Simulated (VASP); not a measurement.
# Cd in VASP: single point with PBE

Aim: the single point of Cd with PBE.

All numbers are computed with VASP 6.6.1; they aren't measurements. Logs are shortened: lines on timing, memory, paths and dates and some standing lists are left out, and cuts for length are marked.

### Step 1. The cell of the first run

The cell holds a sublattice, 1 atom: a = 3.140 Å, b = 3.140 Å, c = 5.772 Å, α = 90.00°, β = 90.00°, γ = 120.00°.

### Step 2. Single point, PBE

File INCAR:

```
SYSTEM = Cd
PREC = Accurate
ENCUT = 400
EDIFF = 1E-6
ISMEAR = 0
SIGMA = 0.1
LREAL = .False.
LASPH = .True.
NELM = 120
ALGO = Normal
ISIF = 2
LWAVE = .False.
LCHARG = .False.
GGA = PE
NBANDS = 12
GGA_COMPAT = .False.
```

File KPOINTS:

```
Automatic mesh
0
Gamma
  12 12 6
  0 0 0
```

File POSCAR:

```
Cd
1.0
    3.1401147899      0.0000000000      0.0000000000
   -1.5700573950      2.7194191789      0.0000000000
    0.0000000000      0.0000000000      5.7718479700
Cd
1
Direct
    0.0000000000      0.0000000000      0.5000000000
```

Potentials or basis: VASP PAW PBE potentials, release 64 (Cd).

On the command line:

```
> cat potpaw_PBE.64/Cd/POTCAR > POTCAR
> mpirun -np 1 vasp_std > vasp.out
```

OUTCAR:

```text
SYSTEM = Cd
   PREC = Accurate
   ENCUT = 400
   EDIFF = 1E-6
   ISMEAR = 0
   LREAL = .False.
   LASPH = .True.
   NELM = 120
   ISIF = 2
   GGA = PE

 ion  position               nearest neighbor table
   1  0.000  0.000  0.500-

  LATTYP: Found a hexagonal cell.
 ALAT       =     3.1401147899
 C/A-ratio  =     1.8381009473

  Lattice vectors:

 A1 = (   3.1401147899,   0.0000000000,   0.0000000000)
 A2 = (  -1.5700573950,   2.7194191789,   0.0000000000)
 A3 = (   0.0000000000,   0.0000000000,   5.7718479700)

Analysis of symmetry for initial positions (statically):
=====================================================================
 Subroutine PRICEL returns:
 Original cell was already a primitive cell.

 Routine SETGRP: Setting up the symmetry group for a
 hexagonal supercell.

 Subroutine GETGRP returns: Found 24 space group operations
 (whereof 24 operations were pure point group operations)
 out of a pool of 24 trial point group operations.

The static configuration has the point symmetry D_6h.

Analysis of symmetry for dynamics (positions and initial velocities):
=====================================================================
 Subroutine PRICEL returns:
 Original cell was already a primitive cell.

 Routine SETGRP: Setting up the symmetry group for a
 hexagonal supercell.

 Subroutine GETGRP returns: Found 24 space group operations
 (whereof 24 operations were pure point group operations)
 out of a pool of 24 trial point group operations.

The dynamic configuration has the point symmetry D_6h.

 Subroutine INISYM returns: Found 24 space group operations
 (whereof 24 operations are pure point group operations),
 and found     1 'primitive' translations

----------------------------------------------------------------------------------------

                                     Primitive cell

  volume of cell :      49.2875

  direct lattice vectors                    reciprocal lattice vectors
     3.140114790  0.000000000  0.000000000     0.318459696  0.183862791  0.000000000
    -1.570057395  2.719419179  0.000000000     0.000000000  0.367725582  0.000000000
     0.000000000  0.000000000  5.771847970     0.000000000  0.000000000  0.173254737

  length of vectors
     3.140114790  3.140114790  5.771847970     0.367725582  0.367725582  0.173254737

  position of ions in fractional coordinates (direct lattice)
     0.000000000  0.000000000  0.500000000

  ion indices of the primitive-cell ions
   primitive index   ion index
                 1           1

----------------------------------------------------------------------------------------

 KPOINTS: Automatic mesh

Automatic generation of k-mesh.
 Grid dimensions read from file:
 generate k-points for:   12   12    6

 Generating k-lattice:

  Cartesian coordinates                     Fractional coordinates (reciprocal lattice)
     0.026538308  0.015321899  0.000000000     0.083333333 -0.000000000  0.000000000
     0.000000000  0.030643798  0.000000000     0.000000000  0.083333333  0.000000000
     0.000000000  0.000000000  0.028875789     0.000000000  0.000000000  0.166666667

  Length of vectors
     0.030643798  0.030643798  0.028875789

  Shift w.r.t. Gamma in fractional coordinates (k-lattice)
     0.000000000  0.000000000  0.000000000

 Subroutine IBZKPT returns following result:
 ===========================================

 Found     76 irreducible k-points:

 Following reciprocal coordinates:
            Coordinates               Weight
  0.000000  0.000000  0.000000      1.000000
  0.083333  0.000000  0.000000      6.000000
  0.166667  0.000000  0.000000      6.000000
  0.250000 -0.000000  0.000000      6.000000
  0.333333  0.000000  0.000000      6.000000
  0.416667  0.000000  0.000000      6.000000
[... 16 lines left out ...]
  0.250000 -0.000000  0.166667     12.000000
  0.333333  0.000000  0.166667     12.000000
 [... further k-points ...]
   k-points           NKPTS =     76   k-points in BZ     NKDIM =     76   number of bands    NBANDS=     12
   number of dos      NEDOS =    301   number of ions     NIONS =      1
   total plane-waves  NPLWV =  16000
   dimension x,y,z NGX =    20 NGY =   20 NGZ =   40
   dimension x,y,z NGXF=    40 NGYF=   40 NGZF=   80
   ions per type =               1
   NGX,Y,Z   is equivalent  to a cutoff of  10.59, 10.59, 11.52 a.u.
   NGXF,Y,Z  is equivalent  to a cutoff of  21.18, 21.18, 23.04 a.u.
 SYSTEM =  Cd
   PREC   = accura    normal or accurate (medium, high low for compatibility)
   ISTART =      0    job   : 0-new  1-cont  2-samecut
   ICHARG =      2    charge: 1-file 2-atom 10-const
   ISPIN  =      1    spin polarized calculation?
   LNONCOLLINEAR =      F non collinear calculations
   LSORBIT =      F    spin-orbit coupling
   LASPH  =      T    aspherical Exc in radial PAW
   ENCUT  =  400.0 eV  29.40 Ry    5.42 a.u.   5.12  5.12  9.41*2*pi/ulx,y,z
   NELM   =    120;   NELMIN=  2; NELMDL= -5     # of ELM steps
   EDIFF  = 0.1E-05   stopping-criterion for ELM
   LREAL  =      F    real-space projection
   EDIFFG = 0.1E-04   stopping-criterion for IOM
   NSW    =      0    number of steps for IOM
   IBRION =     -1    ionic relax: 0-MD 1-quasi-New 2-CG
   NFREE  =      0    steps in history (QN), initial steepest desc. (CG)
   ISIF   =      2    stress and relaxation
   ISYM   =      2    0-nonsym 1-usesym 2-fastsym
   POTIM  = 0.5000    time-step for ionic-motion
   TEBEG  =    0.0;   TEEND  =   0.0 temperature during run
   PSTRESS=    0.0 pullay stress
   NELECT =      12.0000    total number of electrons
   NUPDOWN=      -1.0000    fix difference up-down
   EMIN   =  10.00;   EMAX   =-10.00  energy-range for DOS
   EFERMI =   0.00;   METHOD = LEGACY
   ISMEAR =     0;   SIGMA  =   0.10  broadening in eV -4-tet -1-fermi 0-gaus
   EFERMI_NEDOS =   21; number of points for ismear=-14 and -15
   IALGO  =     38    algorithm
   IMIX   =      4    mixing-type and parameters
     AMIX     =   0.40;   BMIX     =  1.00
     AMIX_MAG =   1.60;   BMIX_MAG =  1.00
  volume/ion in A,a.u.               =      49.29       332.61
  Fermi-wavevector in a.u.,A,eV,Ry     =   1.022248  1.931769 14.217973  1.044992
  Thomas-Fermi vector in A             =   2.155917
   LORBIT       =      0    0 simple, 1 ext, 2 COOP (PROOUT), +10 PAW based schemes
   GGA     = PE    functional components
   LHFCALC =     F    Hartree Fock is set to
   AEXX    =    0.0000 exact exchange contribution
   IVDW    =     0    specifies the selected vdW correction
   LEPSILON=     F    determine dielectric tensor
   LRPA    =     F    only Hartree local field effects (RPA)
 non-spin polarized calculation
 Gauss-broadening in eV      SIGMA  =   0.10
  energy-cutoff  :      400.00
  volume of cell :       49.29
 maximum number of plane-waves:       909
   NGX = 11   NGY = 11   NGZ = 19

 number of electron      11.9999978 magnetization

 Free energy of the ion-electron system (eV)
  ---------------------------------------------------
  ext. energy  EPLUGINS =         0.00000000
  ---------------------------------------------------
  free energy    TOTEN  =        -0.40125496 eV

  energy without entropy =       -0.39638721  energy(sigma->0) =       -0.39882109

 E-fermi :  -0.6403     XC(G=0):  -6.6898

 val. band max:       -0.6506911731   @ k =   0.3333   0.2500   0.5000
 cond. band min:      -0.6339268859   @ k =   0.5000  -0.0000   0.3333
 fundamental gap:      0.0167642872
 Fermi energy:        -0.6402521644

 k-point     1 :       0.0000    0.0000    0.0000
  band No.  band energies     occupation
      1      -9.8718      2.00000
      2      -9.4968      2.00000
      3      -9.4968      2.00000
      4      -9.0981      2.00000
      5      -9.0981      2.00000
      6      -6.5880      2.00000
      7      -0.3236      0.00001
      8       2.5715      0.00000
      9      13.9376      0.00000
     10      13.9376      0.00000
     11      14.0556      0.00000
     12      14.0628      0.00000

 k-point     2 :       0.0833    0.0000    0.0000
  band No.  band energies     occupation
      1      -9.8252      2.00000
      2      -9.5134      2.00000
      3      -9.4510      2.00000
      4      -9.1380      2.00000
      5      -9.1055      2.00000
      6      -6.4577      2.00000
      7      -0.1428      0.00000
      8       2.7011      0.00000
      9      11.9985      0.00000
     10      13.1123      0.00000
     11      13.7980      0.00000
     12      14.2268      0.00000

 k-point     3 :       0.1667    0.0000    0.0000
  band No.  band energies     occupation
      1      -9.7468      2.00000
      2      -9.5192      2.00000
      3      -9.3238      2.00000
      4      -9.2420      2.00000
      5      -9.1251      2.00000
      6      -6.0463      2.00000
      7       0.3837      0.00000
      8       3.0914      0.00000
      9       9.0882      0.00000
     10      11.7471      0.00000
     11      13.3374      0.00000
     12      14.5873      0.00000
[... 286 lines left out ...]
 k-point    23 :       0.2500   -0.0000    0.1667
  band No.  band energies     occupation
      1      -9.7808      2.00000
      2      -9.4068      2.00000
      3      -9.3766      2.00000
      4      -9.1520      2.00000
      5      -9.1448      2.00000
      6      -5.2821      2.00000
      7       0.7844      0.00000
      8       4.5061      0.00000
      9       6.2940      0.00000
     10      10.5213      0.00000
     11      11.5996      0.00000
     12      12.8865      0.00000

 k-point    24 :       0.3333    0.0000    0.1667
  band No.  band energies     occupation
      1      -9.8688      2.00000
      2      -9.5023      2.00000
      3      -9.2628      2.00000
      4      -9.1785      2.00000
      5      -8.9583      2.00000
      6      -4.1871      2.00000
      7       1.8465      0.00000
      8       3.6017      0.00000
      9       5.4866      0.00000
     10       9.3374      0.00000
     11       9.5324      0.00000
     12      12.2242      0.00000

 [... further k-points ...]

------------------------ aborting loop because EDIFF is reached ----------------------------------------

  FORCE on cell =-STRESS in cart. coord.  units (eV):
  Direction    XX          YY          ZZ          XY          YZ          ZX
  --------------------------------------------------------------------------------------
  -------------------------------------------------------------------------------------
  Total       -0.8844385     -0.8844385     -0.2925295      0.0000000      0.0000000     -0.0000000
  in kB      -28.7502508    -28.7502508     -9.5091926      0.0000000      0.0000000     -0.0000000
  external PRESSURE =     -22.3365647 kB  Pullay stress =       0.0000000 kB

 VOLUME and BASIS-vectors are now :
 -----------------------------------------------------------------------------
  energy-cutoff  :      400.00
  volume of cell :       49.29
      direct lattice vectors                 reciprocal lattice vectors
     3.140114790  0.000000000  0.000000000     0.318459696  0.183862791  0.000000000
    -1.570057395  2.719419179  0.000000000     0.000000000  0.367725582  0.000000000
     0.000000000  0.000000000  5.771847970     0.000000000  0.000000000  0.173254737

 POSITION                                       TOTAL-FORCE (eV/Angst)
 -----------------------------------------------------------------------------------
      0.00000      0.00000      2.88592        -0.000000      0.000000      0.000000
 -----------------------------------------------------------------------------------
    total drift:                               -0.000000      0.000000     -0.000000

  FREE ENERGIE OF THE ION-ELECTRON SYSTEM (eV)
  ---------------------------------------------------
  free  energy   TOTEN  =        -0.4012549618 eV

  energy  without entropy=       -0.3963872085  energy(sigma->0) =       -0.39882109
```

It took 14 s on 1 thread of Intel Xeon Platinum 8488C (Sapphire Rapids), shared host; peak memory 0.15 GiB.

Results:

| Quantity | Value |
| --- | --- |
| Free energy | -0.4013 eV |
| Pressure | -2.2 GPa |
| Band gap on the k mesh | zero (bands 6 and 7 overlap by 2.14 eV) |

Stress tensor (GPa, compression positive):
```
-2.88  0.00  0.00
 0.00 -2.88  0.00
 0.00  0.00 -0.95
```
